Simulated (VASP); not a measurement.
# Co4O5 in VASP: single point with PBEsol

Aim: the single point of Co4O5 with PBEsol.

Everything below comes from runs of VASP 6.6.1. Logs are shortened: lines on timing, memory, paths and dates and some standing lists are left out, and cuts for length are marked.

### 1 The cell of the first run

The cell holds a slab with vacuum, 9 atoms: a = 2.946 Å, b = 2.946 Å, c = 25.250 Å, α = 90.00°, β = 90.00°, γ = 90.00°.

### 2 Single point, PBEsol, collinear spin, ferromagnetic start

INCAR

```
PREC     = Accurate       # precision mode
ENCUT    = 520            # plane-wave cutoff, eV
EDIFF    = 1E-6           # SCF threshold, eV
ISMEAR   = 0              # smearing method
SIGMA    = 0.1            # smearing width, eV
LREAL    = False          # projectors in reciprocal space
LASPH    = True           # aspherical terms in the spheres
NELM     = 150            # most SCF steps
ALGO     = Normal         # electronic algorithm
ISIF     = 2              # what is computed and relaxed
LWAVE    = False          # write WAVECAR
LCHARG   = True           # write CHGCAR
ISPIN    = 2              # spin polarisation
MAGMOM   = 2.56 2.74 2.67 2.6 0.32 0.4 0.41 0.36 2 # initial moments
LORBIT   = 11             # projections on sites
LMAXMIX  = 4              # l up to which the mixer works
LDIPOL   = True         
IDIPOL   = 3            
DIPOL    = 0.5 0.5 0.482
GGA      = PS             # functional
LVHAR    = True         
LVACPOTAV= True         
NBANDS   = 47             # bands
KPAR     = 4
```

KPOINTS

```
Automatic mesh
0
Gamma
  10 10 1
```

POSCAR

```
Co4O5
1.0
    2.9464519461      0.0000000000      0.0000000000
    0.0000000000      2.9464519461      0.0000000000
    0.0000000000      0.0000000000     25.2503684546
Co O
4 5
Direct
    0.5000000000      0.5000000000      0.3366287512
    0.0000000000      0.0000000000      0.4191406621
    0.5000000000      0.5000000000      0.5109491782
    0.0000000000      0.0000000000      0.5819236396
    0.0000000000      0.0000000000      0.3366287512
    0.5000000000      0.5000000000      0.4191406621
    0.0000000000      0.0000000000      0.5013158959
    0.5000000000      0.5000000000      0.5909722610
    0.7500000000      1.0000000000      0.6434594731
```

Potentials or basis: VASP PAW PBE potentials, release 64 (Co, O).

The run is started by

```sh
> cat potpaw_PBE.64/Co/POTCAR potpaw_PBE.64/O/POTCAR > POTCAR
> mpirun -np 4 vasp_std > vasp.out
```

OUTCAR:

```text
PREC = Accurate
   ENCUT = 520
   EDIFF = 1E-6
   ISMEAR = 0
   LREAL = False
   LASPH = True
   NELM = 150
   ISIF = 2
   ISPIN = 2
   LORBIT = 11
   GGA = PS

 ion  position               nearest neighbor table
   1  0.500  0.500  0.337-   5 2.08   5 2.08   5 2.08   5 2.08   6 2.08   2 2.95   2 2.95   2 2.95
                             2 2.95
   2  0.000  0.000  0.419-   7 2.07   6 2.08   6 2.08   6 2.08   6 2.08   5 2.08   1 2.95   1 2.95
                             1 2.95   1 2.95   3 3.12   3 3.12   3 3.12   3 3.12
   3  0.500  0.500  0.511-   8 2.02   7 2.10   7 2.10   7 2.10   7 2.10   6 2.32   4 2.75   4 2.75
                             4 2.75   4 2.75   2 3.12   2 3.12   2 3.12   2 3.12
   4  0.000  0.000  0.582-   9 1.72   7 2.04   8 2.10   8 2.10   8 2.10   8 2.10   3 2.75   3 2.75
                             3 2.75   3 2.75
   5  0.000  0.000  0.337-   1 2.08   1 2.08   1 2.08   1 2.08   2 2.08
   6  0.500  0.500  0.419-   2 2.08   2 2.08   2 2.08   2 2.08   1 2.08   3 2.32
   7  0.000  0.000  0.501-   4 2.04   2 2.07   3 2.10   3 2.10   3 2.10   3 2.10
   8  0.500  0.500  0.591-   3 2.02   4 2.10   4 2.10   4 2.10   4 2.10
   9  0.750  0.000  0.643-   4 1.72

  LATTYP: Found a simple tetragonal cell.
 ALAT       =     2.9464519461
 C/A-ratio  =     8.5697540352

  Lattice vectors:

 A1 = (   2.9464519461,   0.0000000000,   0.0000000000)
 A2 = (   0.0000000000,   2.9464519461,   0.0000000000)
 A3 = (   0.0000000000,   0.0000000000,  25.2503684546)

Analysis of symmetry for initial positions (statically):
=====================================================================
 Subroutine PRICEL returns:
 Original cell was already a primitive cell.

 Routine SETGRP: Setting up the symmetry group for a
 simple tetragonal supercell.

 Subroutine GETGRP returns: Found  2 space group operations
 (whereof  2 operations were pure point group operations)
 out of a pool of 16 trial point group operations.

The static configuration has the point symmetry C_1h.

Analysis of symmetry for dynamics (positions and initial velocities):
=====================================================================
 Subroutine PRICEL returns:
 Original cell was already a primitive cell.

 Routine SETGRP: Setting up the symmetry group for a
 simple tetragonal supercell.

 Subroutine GETGRP returns: Found  2 space group operations
 (whereof  2 operations were pure point group operations)
 out of a pool of 16 trial point group operations.

The dynamic configuration has the point symmetry C_1h.

Analysis of structural, dynamic, and magnetic symmetry:
=====================================================================
 Subroutine PRICEL returns:
 Original cell was already a primitive cell.

 Routine SETGRP: Setting up the symmetry group for a
 simple tetragonal supercell.

 Subroutine GETGRP returns: Found  2 space group operations
 (whereof  2 operations were pure point group operations)
 out of a pool of 16 trial point group operations.

The overall configuration has the point symmetry C_1h.

 Subroutine INISYM returns: Found  2 space group operations
 (whereof  2 operations are pure point group operations),
 and found     1 'primitive' translations

----------------------------------------------------------------------------------------

                                     Primitive cell

  volume of cell :     219.2131

  direct lattice vectors                    reciprocal lattice vectors
     2.946451946  0.000000000  0.000000000     0.339391247  0.000000000  0.000000000
     0.000000000  2.946451946  0.000000000     0.000000000  0.339391247  0.000000000
     0.000000000  0.000000000 25.250368455     0.000000000  0.000000000  0.039603382

  length of vectors
     2.946451946  2.946451946 25.250368455     0.339391247  0.339391247  0.039603382

  position of ions in fractional coordinates (direct lattice)
     0.500000000  0.500000000  0.336628751
     0.000000000  0.000000000  0.419140662
     0.500000000  0.500000000  0.510949178
     0.000000000  0.000000000  0.581923640
     0.000000000  0.000000000  0.336628751
     0.500000000  0.500000000  0.419140662
     0.000000000  0.000000000  0.501315896
     0.500000000  0.500000000  0.590972261
     0.750000000  0.000000000  0.643459473

[... 79 lines left out ...]
   LSORBIT =      F    spin-orbit coupling
   LASPH  =      T    aspherical Exc in radial PAW
   ENCUT  =  520.0 eV  38.22 Ry    6.18 a.u.   5.48  5.48 46.95*2*pi/ulx,y,z
   NELM   =    150;   NELMIN=  2; NELMDL= -5     # of ELM steps
   EDIFF  = 0.1E-05   stopping-criterion for ELM
   LREAL  =      F    real-space projection
   EDIFFG = 0.1E-04   stopping-criterion for IOM
   NSW    =      0    number of steps for IOM
   IBRION =     -1    ionic relax: 0-MD 1-quasi-New 2-CG
   NFREE  =      0    steps in history (QN), initial steepest desc. (CG)
   ISIF   =      2    stress and relaxation
   ISYM   =      2    0-nonsym 1-usesym 2-fastsym
   POTIM  = 0.5000    time-step for ionic-motion
   TEBEG  =    0.0;   TEEND  =   0.0 temperature during run
   PSTRESS=    0.0 pullay stress
   NELECT =      66.0000    total number of electrons
   NUPDOWN=      -1.0000    fix difference up-down
   EMIN   =  10.00;   EMAX   =-10.00  energy-range for DOS
   EFERMI =   0.00;   METHOD = LEGACY
   ISMEAR =     0;   SIGMA  =   0.10  broadening in eV -4-tet -1-fermi 0-gaus
   EFERMI_NEDOS =   21; number of points for ismear=-14 and -15
   IALGO  =     38    algorithm
   IMIX   =      4    mixing-type and parameters
     AMIX     =   0.40;   BMIX     =  1.00
     AMIX_MAG =   1.60;   BMIX_MAG =  1.00
  volume/ion in A,a.u.               =      24.36       164.37
  Fermi-wavevector in a.u.,A,eV,Ry     =   1.097238  2.073478 16.380465  1.203930
  Thomas-Fermi vector in A             =   2.233594
   LORBIT       =     11    0 simple, 1 ext, 2 COOP (PROOUT), +10 PAW based schemes
   GGA     = PS    functional components
   LHFCALC =     F    Hartree Fock is set to
   AEXX    =    0.0000 exact exchange contribution
   IVDW    =     0    specifies the selected vdW correction
   LEPSILON=     F    determine dielectric tensor
   LRPA    =     F    only Hartree local field effects (RPA)
 spin polarized calculation
 Gauss-broadening in eV      SIGMA  =   0.10
  energy-cutoff  :      520.00
  volume of cell :      219.21
 maximum number of plane-waves:      5989
 NGX is ok and might be reduce to    24

 dipolmoment           0.000000      0.000000     -0.185127 electrons x Angstroem

 number of electron      65.9999985 magnetization      11.1844846

 dipolmoment           0.000000      0.000000      0.179366 electrons x Angstroem

 Free energy of the ion-electron system (eV)
  ---------------------------------------------------
  ext. energy  EPLUGINS =         0.00000000
  ---------------------------------------------------
  free energy    TOTEN  =       -59.17492642 eV

  energy without entropy =      -59.10554365  energy(sigma->0) =      -59.14023503

 E-fermi :  -0.7910     XC(G=0):  -5.3195

 val. band max:       -0.7914536011   @ k =  -0.2000   0.5000   0.0000
 cond. band min:      -0.7891392186   @ k =   0.5000   0.3000   0.0000
 fundamental gap:      0.0023143825
 Fermi energy:        -0.7909800462

 spin component 1

 k-point     1 :       0.0000    0.0000    0.0000
  band No.  band energies     occupation
      1     -21.3865      1.00000
      2     -20.9432      1.00000
      3     -20.5396      1.00000
      4     -19.9500      1.00000
      5     -18.3562      1.00000
      6      -8.1962      1.00000
[... 1141 lines left out ...]
     44       6.6676      0.00000
     45       7.0700      0.00000

 [... further k-points ...]

 spin component 2

 k-point     1 :       0.0000    0.0000    0.0000
  band No.  band energies     occupation
      1     -20.8442      1.00000
      2     -20.3469      1.00000
      3     -19.9860      1.00000
      4     -19.3888      1.00000
      5     -16.9937      1.00000
      6      -7.6375      1.00000
[... 1141 lines left out ...]
     44       6.9290      0.00000
     45       7.5538      0.00000

 [... further k-points ...]

 [bands above 45 left out]

------------------------ aborting loop because EDIFF is reached ----------------------------------------

  FORCE on cell =-STRESS in cart. coord.  units (eV):
  Direction    XX          YY          ZZ          XY          YZ          ZX
  --------------------------------------------------------------------------------------
  -------------------------------------------------------------------------------------
  Total       -5.0575610     -1.4107150     -1.4350959      0.0000000      0.0000000      2.9411287
  in kB      -36.9645364    -10.3105878    -10.4887817      0.0000000      0.0000000     21.4960255
  external PRESSURE =     -19.2546353 kB  Pullay stress =       0.0000000 kB

 VOLUME and BASIS-vectors are now :
 -----------------------------------------------------------------------------
  energy-cutoff  :      520.00
  volume of cell :      219.21
      direct lattice vectors                 reciprocal lattice vectors
     2.946451946  0.000000000  0.000000000     0.339391247  0.000000000  0.000000000
     0.000000000  2.946451946  0.000000000     0.000000000  0.339391247  0.000000000
     0.000000000  0.000000000 25.250368455     0.000000000  0.000000000  0.039603382

 POSITION                                       TOTAL-FORCE (eV/Angst)
 -----------------------------------------------------------------------------------
      1.47323      1.47323      8.50000         0.006788      0.000000      0.658525
      0.00000      0.00000     10.58346        -0.007530      0.000000     -0.043241
      1.47323      1.47323     12.90166        -0.163532      0.000000     -0.205196
      0.00000      0.00000     14.69379        -0.830454      0.000000      2.803385
      0.00000      0.00000      8.50000         0.002998      0.000000     -0.408100
      1.47323      1.47323     10.58346         0.023803      0.000000     -0.014394
      0.00000      0.00000     12.65841         0.238883      0.000000     -0.038792
      1.47323      1.47323     14.92227        -1.607633      0.000000     -2.883043
      2.20984      0.00000     16.24759         2.336677      0.000000      0.130854
 -----------------------------------------------------------------------------------
    total drift:                               -0.000022     -0.000000     -0.000123

  FREE ENERGIE OF THE ION-ELECTRON SYSTEM (eV)
  ---------------------------------------------------
  free  energy   TOTEN  =       -59.1749264212 eV

  energy  without entropy=      -59.1055436488  energy(sigma->0) =      -59.14023503

 vacuum level on the upper side and lower side of the slab         6.854         3.115

 total charge

# of ion       s       p       d       tot
------------------------------------------
    1        0.304   0.352   7.166   7.822
    2        0.320   0.409   7.161   7.891
    3        0.324   0.401   7.211   7.935
    4        0.388   0.530   7.292   8.210
    5        1.551   3.382   0.000   4.933
    6        1.553   3.407   0.000   4.960
    7        1.553   3.421   0.000   4.974
    8        1.605   3.270   0.000   4.875
    9        1.621   3.127   0.000   4.748
--------------------------------------------------
tot          9.219  18.299  28.830  56.349

 magnetization (x)

# of ion       s       p       d       tot
------------------------------------------
    1        0.026   0.024   2.371   2.421
    2        0.016   0.016   2.470   2.503
    3        0.014   0.023   2.444   2.481
    4        0.008   0.014   1.364   1.387
    5        0.024   0.239   0.000   0.262
    6        0.030   0.293   0.000   0.322
    7        0.027   0.258   0.000   0.286
    8        0.014   0.225   0.000   0.239
    9        0.009   0.847   0.000   0.856
--------------------------------------------------
tot          0.168   1.939   8.649  10.756
```

It took 14 min on 4 MPI ranks of AMD EPYC 7R43 (Zen 3), shared host; peak memory 0.74 GiB.

What came out:

| Property | Result |
| --- | --- |
| Free energy | -59.1749 eV |
| Largest force | 3.301 eV/Å |
| Net moment | 11.18 μB per cell |
| Site moments | Co +2.42, +2.50, +2.48, +1.39; O +0.26, +0.32, +0.29, +0.24, +0.86 μB |
| Valence electrons inside the program's atomic spheres | Co 7.82, 7.89, 7.93, 8.21; O 4.93, 4.96, 4.97, 4.88, 4.75 |

Forces on the atoms (eV/Å):
```
Co   0.007  0.000  0.659
Co  -0.008  0.000 -0.043
Co  -0.164  0.000 -0.205
Co  -0.830  0.000  2.803
O    0.003  0.000 -0.408
O    0.024  0.000 -0.014
O    0.239  0.000 -0.039
O   -1.608  0.000 -2.883
O    2.337  0.000  0.131
```

Levels at points of the mesh, in eV from the Fermi level:
Spin up:
| k point | band 36 | band 37 | band 38 | band 39 | band 40 | band 41 | band 42 | band 43 |
| --- | --- | --- | --- | --- | --- | --- | --- | --- |
| (0.00, 0.00, 0.00) | -1.62 | -1.48 | -0.85 | -0.80 | -0.23 | 1.19 | 2.69 | 3.99 |
| (0.50, 0.00, 0.00) | 0.02 | 0.29 | 0.42 | 0.78 | 1.07 | 4.93 | 5.28 | 6.06 |
| (0.00, 0.50, 0.00) | 0.02 | 0.29 | 0.42 | 0.74 | 1.15 | 4.93 | 5.33 | 6.07 |
| (0.50, 0.50, 0.00) | -1.36 | -1.18 | -0.85 | -0.50 | -0.17 | 5.35 | 6.71 | 7.24 |
Spin down:
```csv
k point,band 26,band 27,band 28,band 29,band 30,band 31
"(0.00, 0.00, 0.00)",-0.55,-0.51,-0.15,-0.11,0.07,0.10
"(0.50, 0.00, 0.00)",-0.18,0.01,0.04,0.17,0.21,0.45
"(0.00, 0.50, 0.00)",-0.17,-0.01,0.00,0.05,0.20,0.22
"(0.50, 0.50, 0.00)",-0.08,0.15,0.18,0.18,0.22,0.23
```

Caveat: the PAW data sets were made with another functional, which shifts forces and pressure a little; semilocal functionals often make such compounds metallic where correlation or magnetic order opens a gap, which also shifts bond lengths. With open d or f shells a metallic result of PBEsol can be an artefact of self-interaction; +U or a hybrid may open a gap.
